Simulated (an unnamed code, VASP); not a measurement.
**One calculation of GaAsCl2, two programs**

```
Ga As Cl
1.0
     4.03398    0.00000    0.00000
    -2.01699    3.56482    0.00000
     0.00000    0.00000   34.30667
Ga As Cl
1 1 2
Direct
  0.33333 0.66667 0.47756
  0.66667 0.33333 0.45611
  0.33333 0.66667 0.54041
  0.66667 0.33333 0.39232
```

Change from the starting cell: strain along x -0.020, atoms relaxed.

Alike in both runs: task relaxation of the atoms; functional PBE; dispersion D3(BJ); k mesh 9 × 9 × 1; occupations gaussian, width 0.02 eV; no spin polarisation.

```csv
,VASP,unnamed code
version,VASP 6.6.1,unnamed code
potentials or method,"VASP PAW PBE potentials, release 64 (Ga_d, As, Cl), cutoff 520 eV","scalar-relativistic, plane waves, PAW"
valence electrons in the cell,32,42
```

```tsv
	VASP	unnamed code	unnamed code less VASP
gap on the k mesh at the Fermi level, each at its own relaxed structure (eV)	1.03	1.15	+0.121
```

VASP's potentials hold 32 valence electrons a cell and the unnamed code's 42, so a difference there can come from the potentials and not from the codes. The unnamed code's warnings: stress scf threshold loose.
